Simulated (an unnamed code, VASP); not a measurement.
One calculation of Sc2Si2Se, two programs

INCAR

```
SYSTEM = Sc2Si2Se
PREC = Accurate
ENCUT = 600
EDIFF = 1E-6
ISMEAR = 0
SIGMA = 0.1
LREAL = .FALSE.
LASPH = .TRUE.
NELM = 60
ALGO = Normal
ISIF = 3
LWAVE = .FALSE.
LCHARG = .FALSE.
GGA = PE
IBRION = 2
NSW = 100
EDIFFG = -0.01
```

Contents of KPOINTS:

```
Automatic mesh
0
G
  10 10 10
  0 0 0
```

Contents of POSCAR:

```
Sc2Si2Se
1.0
   -2.6743810301      2.6743810301      5.6643901384
    2.6743810301     -2.6743810301      5.6643901384
    2.6743810301      2.6743810301     -5.6643901384
Sc Si Se
2 2 1
Direct
    0.2793738270      0.2793738270      0.0000000000
    0.7206261730      0.7206261730      0.0000000000
    0.7500000000      0.2500000000      0.5000000000
    0.2500000000      0.7500000000      0.5000000000
    0.5000000000      0.5000000000      0.0000000000
```

Input for the unnamed code:

```yaml
crystal:
  lattice:
    - [-2.6743810301, 2.6743810301, 5.6643901384]
    - [2.6743810301, -2.6743810301, 5.6643901384]
    - [2.6743810301, 2.6743810301, -5.6643901384]
  atoms:
    - { symbol: Sc, position: [0.279373827, 0.279373827, 0.0] }
    - { symbol: Sc, position: [0.720626173, 0.720626173, 0.0] }
    - { symbol: Si, position: [0.75, 0.25, 0.5] }
    - { symbol: Si, position: [0.25, 0.75, 0.5] }
    - { symbol: Se, position: [0.5, 0.5, 0.0] }
basis:
  ecutwfc: 420
kpoints:
  mp_grid: { grid: [10, 10, 10] }
hamiltonian:
  xc: pbe
scf:
  occupations: { method: gaussian, width: 0.1 }
output:
  forces: true
  stress: true
  eigenvalues: true
  write_density: true
  write_potential: true
  elf: true
  volumetric_format: npy
relax:
  adjacent_minimum: "off"
  f_tol: 0.01
  max_steps: 80
  cell: { stress_tol: 0.05 }
```

Alike in both runs: task relaxation of cell and atoms; functional PBE; k mesh 10 × 10 × 10; occupations gaussian, width 0.1 eV; no spin polarisation.

|  | VASP | unnamed code |
| --- | --- | --- |
| version | VASP 6.6.1 | unnamed code |
| potentials or method | VASP PAW PBE potentials, release 64 (Sc_sv, Si, Se) | scalar-relativistic, plane waves, PAW |
| plane-wave cutoff (eV) | 600 | 420 |
| valence electrons in the cell | 36 | 46 |

|  | VASP | unnamed code | unnamed code less VASP |
| --- | --- | --- | --- |
| gap on the k mesh at the Fermi level, each at its own relaxed structure (eV) | none | none | - |
| relaxed volume (Å³/atom) | 32.45 | 32.40 | -0.052 |
| relaxed length of the cell vector where the two differ most in proportion (Å) | 6.815 | 6.812 | -0.0029 |

A gap of «none» marks a metal or a gap that the smearing closes. VASP's potentials hold 36 valence electrons a cell and the unnamed code's 46, so a difference there can come from the potentials and not from the codes.

How long it took:

- unnamed code: 95 s of wall time on 1 thread of an Arm Neoverse V1, started by `dft run input.yaml --threads 1 --pin off --max-ram 2560MiB --backend cpu --events-out ev --progress --plain --runs-dir out`.

Each time is that of a single run on a shared host, so it is rough. The unnamed code's time covers its whole relaxation, of 3 steps. The unnamed code was a development build.
